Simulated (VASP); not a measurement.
# Cs3Pt (Pm-3m) in VASP: a series of runs

The runs below take Cs3Pt through single point, relaxation of cell and atoms, with PBE.

All numbers are computed with VASP 6.6.1; they aren't measurements. Logs are shortened: lines on timing, memory, paths and dates and some standing lists are left out, and cuts for length are marked.

## Step 1: The cell of the first run

It takes space group Pm-3m (No. 221, cubic). The conventional cell has a = 5.662 Å, b = 5.662 Å, c = 5.662 Å, α = 90.00°, β = 90.00°, γ = 90.00°. Within 5.3 Å of Cs (site symmetry 4/mmm) lie 8 Cs at 4.00 Å and 4 Pt at 4.00 Å. Pt (site symmetry m-3m) has 12 Cs at 4.00 Å within 5.3 Å.

## Step 2: Single point, PBE

Contents of INCAR:

```
PREC = Accurate
ENCUT = 500
EDIFF = 1E-6
ISMEAR = -1
SIGMA = 0.1
LREAL = False
LASPH = True
NELM = 120
ALGO = Normal
ISIF = 2
LWAVE = False
LCHARG = True
GGA = PE
LELF = True
LVHAR = True
NBANDS = 26
GGA_COMPAT = False
```

Contents of KPOINTS:

```
regular mesh
0
Gamma
  4 4 4
```

Contents of POSCAR:

```
Cs3Pt
1.0
    5.6618921685      0.0000000000      0.0000000000
    0.0000000000      5.6618921685      0.0000000000
    0.0000000000      0.0000000000      5.6618921685
Cs Pt
3 1
Direct
    0.0000000000      0.0000000000      0.5000000000
    0.0000000000      0.5000000000      0.0000000000
    0.5000000000      0.0000000000      0.0000000000
    0.5000000000      0.5000000000      0.5000000000
```

Potentials or basis: VASP PAW PBE potentials, release 64 (Cs_sv, Pt).

On the command line:

```console
cat potpaw_PBE.64/Cs_sv/POTCAR potpaw_PBE.64/Pt/POTCAR > POTCAR
mpirun -np 1 vasp_std > vasp.out
```

OUTCAR:

```text
PREC = Accurate
   ENCUT = 500
   EDIFF = 1E-6
   ISMEAR = -1
   LREAL = False
   LASPH = True
   NELM = 120
   ISIF = 2
   GGA = PE

 ion  position               nearest neighbor table
   1  0.000  0.000  0.500-
   2  0.000  0.500  0.000-
   3  0.500  0.000  0.000-
   4  0.500  0.500  0.500-

  LATTYP: Found a simple cubic cell.
 ALAT       =     5.6618921685

  Lattice vectors:

 A1 = (   5.6618921685,   0.0000000000,   0.0000000000)
 A2 = (   0.0000000000,   5.6618921685,   0.0000000000)
 A3 = (   0.0000000000,   0.0000000000,   5.6618921685)

Analysis of symmetry for initial positions (statically):
=====================================================================
 Subroutine PRICEL returns:
 Original cell was already a primitive cell.

 Routine SETGRP: Setting up the symmetry group for a
 simple cubic supercell.

 Subroutine GETGRP returns: Found 48 space group operations
 (whereof 48 operations were pure point group operations)
 out of a pool of 48 trial point group operations.

The static configuration has the point symmetry O_h .

Analysis of symmetry for dynamics (positions and initial velocities):
=====================================================================
 Subroutine PRICEL returns:
 Original cell was already a primitive cell.

 Routine SETGRP: Setting up the symmetry group for a
 simple cubic supercell.

 Subroutine GETGRP returns: Found 48 space group operations
 (whereof 48 operations were pure point group operations)
 out of a pool of 48 trial point group operations.

The dynamic configuration has the point symmetry O_h .

 Subroutine INISYM returns: Found 48 space group operations
 (whereof 48 operations are pure point group operations),
 and found     1 'primitive' translations

----------------------------------------------------------------------------------------

                                     Primitive cell

  volume of cell :     181.5034

  direct lattice vectors                    reciprocal lattice vectors
     5.661892168  0.000000000  0.000000000     0.176619400  0.000000000  0.000000000
     0.000000000  5.661892168  0.000000000     0.000000000  0.176619400  0.000000000
     0.000000000  0.000000000  5.661892168     0.000000000  0.000000000  0.176619400

  length of vectors
     5.661892168  5.661892168  5.661892168     0.176619400  0.176619400  0.176619400

  position of ions in fractional coordinates (direct lattice)
     0.000000000  0.000000000  0.500000000
     0.000000000  0.500000000  0.000000000
     0.500000000  0.000000000  0.000000000
     0.500000000  0.500000000  0.500000000

  ion indices of the primitive-cell ions
   primitive index   ion index
                 1           1
                 2           2
                 3           3
                 4           4

----------------------------------------------------------------------------------------

 KPOINTS: regular mesh

Automatic generation of k-mesh.
 Grid dimensions read from file:
 generate k-points for:    4    4    4

 Generating k-lattice:

  Cartesian coordinates                     Fractional coordinates (reciprocal lattice)
     0.044154850  0.000000000  0.000000000     0.250000000  0.000000000  0.000000000
     0.000000000  0.044154850  0.000000000     0.000000000  0.250000000  0.000000000
     0.000000000  0.000000000  0.044154850     0.000000000  0.000000000  0.250000000

  Length of vectors
     0.044154850  0.044154850  0.044154850

  Shift w.r.t. Gamma in fractional coordinates (k-lattice)
     0.000000000  0.000000000  0.000000000

 Subroutine IBZKPT returns following result:
 ===========================================

 Found     10 irreducible k-points:

 Following reciprocal coordinates:
            Coordinates               Weight
  0.000000  0.000000  0.000000      1.000000
  0.250000  0.000000  0.000000      6.000000
  0.500000  0.000000  0.000000      3.000000
  0.250000  0.250000  0.000000     12.000000
  0.500000  0.250000  0.000000     12.000000
  0.500000  0.500000  0.000000      3.000000
  0.250000  0.250000  0.250000      8.000000
  0.500000  0.250000  0.250000     12.000000
  0.500000  0.500000  0.250000      6.000000
  0.500000  0.500000  0.500000      1.000000
   k-points           NKPTS =     10   k-points in BZ     NKDIM =     10   number of bands    NBANDS=     26
   number of dos      NEDOS =    301   number of ions     NIONS =      4
   total plane-waves  NPLWV =  74088
   dimension x,y,z NGX =    42 NGY =   42 NGZ =   42
   dimension x,y,z NGXF=    84 NGYF=   84 NGZF=   84
   ions per type =               3   1
   NGX,Y,Z   is equivalent  to a cutoff of  12.33, 12.33, 12.33 a.u.
   NGXF,Y,Z  is equivalent  to a cutoff of  24.66, 24.66, 24.66 a.u.
 SYSTEM =  unknown system
   PREC   = accura    normal or accurate (medium, high low for compatibility)
   ISTART =      0    job   : 0-new  1-cont  2-samecut
   ICHARG =      2    charge: 1-file 2-atom 10-const
   ISPIN  =      1    spin polarized calculation?
   LNONCOLLINEAR =      F non collinear calculations
   LSORBIT =      F    spin-orbit coupling
   LASPH  =      T    aspherical Exc in radial PAW
   ENCUT  =  500.0 eV  36.75 Ry    6.06 a.u.  10.32 10.32 10.32*2*pi/ulx,y,z
   NELM   =    120;   NELMIN=  2; NELMDL= -5     # of ELM steps
   EDIFF  = 0.1E-05   stopping-criterion for ELM
   LREAL  =      F    real-space projection
   EDIFFG = 0.1E-04   stopping-criterion for IOM
   NSW    =      0    number of steps for IOM
   IBRION =     -1    ionic relax: 0-MD 1-quasi-New 2-CG
   NFREE  =      0    steps in history (QN), initial steepest desc. (CG)
   ISIF   =      2    stress and relaxation
   ISYM   =      2    0-nonsym 1-usesym 2-fastsym
   POTIM  = 0.5000    time-step for ionic-motion
   TEBEG  =    0.0;   TEEND  =   0.0 temperature during run
   PSTRESS=    0.0 pullay stress
   NELECT =      37.0000    total number of electrons
   NUPDOWN=      -1.0000    fix difference up-down
   EMIN   =  10.00;   EMAX   =-10.00  energy-range for DOS
   EFERMI =   0.00;   METHOD = LEGACY
   ISMEAR =    -1;   SIGMA  =   0.10  broadening in eV -4-tet -1-fermi 0-gaus
   EFERMI_NEDOS =   21; number of points for ismear=-14 and -15
   IALGO  =     38    algorithm
   IMIX   =      4    mixing-type and parameters
     AMIX     =   0.40;   BMIX     =  1.00
     AMIX_MAG =   1.60;   BMIX_MAG =  1.00
  volume/ion in A,a.u.               =      45.38       306.21
  Fermi-wavevector in a.u.,A,eV,Ry     =   0.963490  1.820732 12.630461  0.928313
  Thomas-Fermi vector in A             =   2.093040
   LORBIT       =      0    0 simple, 1 ext, 2 COOP (PROOUT), +10 PAW based schemes
   GGA     = PE    functional components
   LHFCALC =     F    Hartree Fock is set to
   AEXX    =    0.0000 exact exchange contribution
   IVDW    =     0    specifies the selected vdW correction
   LEPSILON=     F    determine dielectric tensor
   LRPA    =     F    only Hartree local field effects (RPA)
 non-spin polarized calculation
  energy-cutoff  :      500.00
  volume of cell :      181.50
 maximum number of plane-waves:      4636
 NGX is ok and might be reduce to    42

 number of electron      37.0000012 magnetization

 Free energy of the ion-electron system (eV)
  ---------------------------------------------------
  ext. energy  EPLUGINS =         0.00000000
  ---------------------------------------------------
  free energy    TOTEN  =        -7.85229045 eV

  energy without entropy =       -7.79694126  energy(sigma->0) =       -7.82461586

 E-fermi :   3.2138     XC(G=0):  -8.1495

 val. band max:        3.0674987320   @ k =   0.2500   0.2500   0.2500
 cond. band min:       3.2987570288   @ k =   0.5000   0.2500   0.0000
 fundamental gap:      0.2312582968
 Fermi energy:         3.2137818971

 k-point     1 :       0.0000    0.0000    0.0000
  band No.  band energies     occupation
      1     -20.5343      2.00000
      2     -20.2509      2.00000
      3     -20.2509      2.00000
      4      -7.8925      2.00000
      5      -7.8925      2.00000
      6      -7.8925      2.00000
[... 18 lines left out ...]
     25       6.5120      0.00000
     26       6.5120      0.00000

 k-point     2 :       0.2500    0.0000    0.0000
  band No.  band energies     occupation
      1     -20.4990      2.00000
      2     -20.2877      2.00000
      3     -20.2502      2.00000
      4      -7.8066      2.00000
      5      -7.8066      2.00000
      6      -7.7612      2.00000
[... 18 lines left out ...]
     25       6.1976      0.00000
     26       6.2007      0.00000

 k-point     3 :       0.5000    0.0000    0.0000
  band No.  band energies     occupation
      1     -20.4414      2.00000
      2     -20.3468      2.00000
      3     -20.2495      2.00000
      4      -7.6895      2.00000
      5      -7.6895      2.00000
      6      -7.4169      2.00000
[... 18 lines left out ...]
     25       6.6187      0.00000
     26       6.6231      0.00000

 k-point     4 :       0.2500    0.2500    0.0000
  band No.  band energies     occupation
      1     -20.4673      2.00000
      2     -20.2983      2.00000
      3     -20.2710      2.00000
      4      -7.9063      2.00000
      5      -7.7142      2.00000
      6      -7.5098      2.00000
[... 18 lines left out ...]
     25       5.5393      0.00000
     26       6.3704      0.00000

 k-point     5 :       0.5000    0.2500    0.0000
  band No.  band energies     occupation
      1     -20.4132      2.00000
      2     -20.3458      2.00000
      3     -20.2775      2.00000
      4      -7.8603      2.00000
      5      -7.6019      2.00000
      6      -7.5803      2.00000
[... 18 lines left out ...]
     25       5.6903      0.00000
     26       6.6420      0.00000

 k-point     6 :       0.5000    0.5000    0.0000
  band No.  band energies     occupation
      1     -20.3459      2.00000
      2     -20.3448      2.00000
      3     -20.3448      2.00000
      4      -7.9614      2.00000
      5      -7.7495      2.00000
      6      -7.3757      2.00000
[... 18 lines left out ...]
     25       5.6545      0.00000
     26       6.6773      0.00000

 k-point     7 :       0.2500    0.2500    0.2500
  band No.  band energies     occupation
      1     -20.4404      2.00000
      2     -20.2975      2.00000
      3     -20.2975      2.00000
      4      -8.0731      2.00000
      5      -7.5178      2.00000
      6      -7.5178      2.00000
[... 18 lines left out ...]
     25       5.6395      0.00000
     26       6.2865      0.00000

 k-point     8 :       0.5000    0.2500    0.2500
  band No.  band energies     occupation
      1     -20.3928      2.00000
      2     -20.3448      2.00000
      3     -20.2968      2.00000
      4      -8.1267      2.00000
      5      -7.6183      2.00000
      6      -7.5392      2.00000
[... 18 lines left out ...]
     25       5.6283      0.00000
     26       6.0550      0.00000

 k-point     9 :       0.5000    0.5000    0.2500
  band No.  band energies     occupation
      1     -20.3444      2.00000
      2     -20.3439      2.00000
      3     -20.3439      2.00000
      4      -8.2656      2.00000
      5      -7.7357      2.00000
      6      -7.5668      2.00000
[... 18 lines left out ...]
     25       5.9816      0.00000
     26       6.3912      0.00000

 k-point    10 :       0.5000    0.5000    0.5000
  band No.  band energies     occupation
      1     -20.3431      2.00000
      2     -20.3431      2.00000
      3     -20.3431      2.00000
      4      -8.4498      2.00000
      5      -7.7218      2.00000
      6      -7.7218      2.00000
[... 18 lines left out ...]
     25       6.4261      0.00000
     26       6.4261      0.00000

------------------------ aborting loop because EDIFF is reached ----------------------------------------

  FORCE on cell =-STRESS in cart. coord.  units (eV):
  Direction    XX          YY          ZZ          XY          YZ          ZX
  --------------------------------------------------------------------------------------
  -------------------------------------------------------------------------------------
  Total        0.1007631      0.1007631      0.1007631      0.0000000      0.0000000     -0.0000000
  in kB        0.8894614      0.8894614      0.8894614      0.0000000      0.0000000     -0.0000000
  external PRESSURE =       0.8894614 kB  Pullay stress =       0.0000000 kB

 VOLUME and BASIS-vectors are now :
 -----------------------------------------------------------------------------
  energy-cutoff  :      500.00
  volume of cell :      181.50
      direct lattice vectors                 reciprocal lattice vectors
     5.661892168  0.000000000  0.000000000     0.176619400  0.000000000  0.000000000
     0.000000000  5.661892168  0.000000000     0.000000000  0.176619400  0.000000000
     0.000000000  0.000000000  5.661892168     0.000000000  0.000000000  0.176619400

 POSITION                                       TOTAL-FORCE (eV/Angst)
 -----------------------------------------------------------------------------------
      0.00000      0.00000      2.83095         0.000000      0.000000      0.000000
      0.00000      2.83095      0.00000         0.000000      0.000000      0.000000
      2.83095      0.00000      0.00000         0.000000      0.000000      0.000000
      2.83095      2.83095      2.83095         0.000000      0.000000      0.000000
 -----------------------------------------------------------------------------------
    total drift:                                0.000000      0.000000     -0.000000

  FREE ENERGIE OF THE ION-ELECTRON SYSTEM (eV)
  ---------------------------------------------------
  free  energy   TOTEN  =        -7.8522904528 eV

  energy  without entropy=       -7.7969412577  energy(sigma->0) =       -7.82461586
```

Run time: 49 s. Hardware: 1 thread of Intel Xeon (Emerald Rapids), shared host; peak memory 0.26 GiB.

Results:

```
Free energy            : -7.8523 eV
Pressure               : 0.1 GPa
Band gap on the k mesh : zero (an odd number of electrons rules out a gap without spin polarisation)
```

Caveat: spin-orbit coupling is left out, which moves the levels of the heavy elements.

## Step 3: Single point, PBE

Contents of INCAR:

```
ALGO = Normal ; EDIFF = 1E-6
ENCUT = 500 ; GGA = PE
GGA_COMPAT = False ; ISIF = 2
ISMEAR = -1 ; LASPH = True
LCHARG = True ; LELF = True
LREAL = False ; LVHAR = True
LWAVE = False ; NBANDS = 26
NELM = 120 ; PREC = Accurate
SIGMA = 0.1
```

Contents of KPOINTS:

```
k-points
0
Gamma
  6 6 6
```

POSCAR is that of step 2.

Potentials or basis: VASP PAW PBE potentials, release 64 (Cs_sv, Pt).

On the command line:

```console
cat potpaw_PBE.64/Cs_sv/POTCAR potpaw_PBE.64/Pt/POTCAR > POTCAR
mpirun -np 1 vasp_std > vasp.out
```

Wall time 91 s (1 thread of Intel Xeon (Emerald Rapids), shared host); peak memory 0.3 GiB.

The run converged. Its results:

```yaml
Free_energy: -7.8357 eV
Pressure: 0.2 GPa
Band_gap_on_the_k_mesh: zero (an odd number of electrons rules out a gap without spin polarisation)
```

Levels at points of the mesh, in eV from the Fermi level:
```
           k point  band 14  band 15  band 16  band 17  band 18  band 19  band 20  band 21  band 22  band 23
(0.00, 0.00, 0.00)    -1.68    -1.68    -1.54    -1.54    -1.54    -1.20     1.45     1.45     1.45     1.71
(0.50, 0.00, 0.00)    -1.47    -1.44    -1.30    -1.30    -1.29    -0.43     0.16     1.46     1.47     1.47
(0.50, 0.50, 0.00)    -1.45    -1.36    -1.31    -1.31    -1.24     0.65     0.65     0.92     1.44     1.85
(0.50, 0.50, 0.50)    -1.57    -1.57    -1.57    -1.30    -1.30     0.93     0.93     0.93     2.33     2.33
```

Caveat: spin-orbit coupling is left out, which moves the levels of the heavy elements.

## Step 4: Relaxation of cell and atoms, PBE

This run uses another cell than the first one, of 48.22 Å³/atom.

Contents of INCAR:

```
SYSTEM = Cs3Pt
  PREC = Accurate
  ENCUT = 500
  EDIFF = 1E-7
  ISMEAR = -1
  SIGMA = 0.1
  LREAL = .FALSE.
  LASPH = .TRUE.
  NELM = 120
  ALGO = Normal
  ISIF = 3
  LWAVE = .FALSE.
  LCHARG = .FALSE.
  GGA = PE
  IBRION = 2
  NSW = 60
  EDIFFG = -0.01
  GGA_COMPAT = .FALSE.
  NELMIN = 4
```

Contents of KPOINTS:

```
Automatic mesh
0
G
  4 4 4
  0 0 0
```

Contents of POSCAR:

```
Cs3Pt
1.0
    5.7776530000      0.0000000000      0.0000000000
    0.0000000000      5.7776530000      0.0000000000
    0.0000000000      0.0000000000      5.7776530000
Cs Pt
3 1
Direct
    0.0000000000      0.0000000000      0.5000000000
    0.0000000000      0.5000000000      0.0000000000
    0.5000000000      0.0000000000      0.0000000000
    0.5000000000      0.5000000000      0.5000000000
```

On the command line:

```console
cat potpaw_PBE.64/Cs_sv/POTCAR potpaw_PBE.64/Pt/POTCAR > POTCAR
mpirun -np 1 vasp_std > vasp.out
```

Wall time 2.2 min (1 thread of Intel Xeon (Emerald Rapids), shared host); peak memory 0.28 GiB.

It converged, with:

```
Free energy                           : -7.8543 eV
Relaxed volume                        : 45.72 Å³/atom
Relaxed cell                          : a = 5.676 Å, b = 5.676 Å, c = 5.676 Å, α = 90.00°, β = 90.00°, γ = 90.00°
Space group after relaxing (to 0.1 Å) : Pm-3m (No. 221)
Energy gained by relaxing             : 2.8 meV/atom
Ionic steps                           : 3
Pressure after relaxing               : 0.0 GPa
Band gap on the k mesh                : zero (an odd number of electrons rules out a gap without spin polarisation)
```

The path:
```csv
step,energy change (eV),largest force (eV/Å),pressure (GPa),volume (Å³)
1,0.0000,0.0000,-0.36,192.87
2,-0.0058,0.0000,-0.26,189.85
3,-0.0112,0.0000,0.02,182.87
```

Final structure:
```
Cs Pt
1.0
     5.67610    0.00000    0.00000
     0.00000    5.67610    0.00000
     0.00000    0.00000    5.67610
Cs Pt
3 1
Direct
  0.00000 0.00000 0.50000
  0.00000 0.50000 0.00000
  0.50000 0.00000 0.00000
  0.50000 0.50000 0.50000
```

Levels at points of the mesh, in eV from the Fermi level:
```tsv
k point	band 15	band 16	band 17	band 18	band 19	band 20	band 21	band 22
(0.00, 0.00, 0.00)	-1.64	-1.49	-1.49	-1.49	-1.16	1.48	1.48	1.48
(0.50, 0.00, 0.00)	-1.40	-1.26	-1.26	-1.25	-0.40	0.20	1.49	1.49
(0.50, 0.50, 0.00)	-1.32	-1.27	-1.27	-1.20	0.67	0.67	0.96	1.45
(0.50, 0.50, 0.50)	-1.53	-1.53	-1.26	-1.26	0.95	0.95	0.95	2.34
```

Caveat: spin-orbit coupling is left out, which moves the levels of the heavy elements.

## Step 5: The runs side by side

| task | cell | k mesh | gap on the mesh (eV) | pressure (GPa) |
| --- | --- | --- | --- | --- |
| single point | a = 5.662 Å, 4 atoms | 4 × 4 × 4 | none | 0.1 |
| single point | a = 5.662 Å, 4 atoms | 6 × 6 × 6 | none | 0.2 |
| relaxation of cell and atoms | relaxed from a = 5.778 Å, 4 atoms | 4 × 4 × 4 | none | 0.0 |

Alike in all rows: level PBE; potentials or basis VASP PAW PBE potentials, release 64 (Cs_sv, Pt); no spin polarisation; cutoff (eV) 500; smearing fermi-dirac 0.1 eV.

Caveats: spin-orbit coupling is left out, which moves the levels of the heavy elements.

Absolute energies hang on the potentials; compare differences alone.

The gap in the log of VASP goes by the Fermi energy; the results here count the filled bands.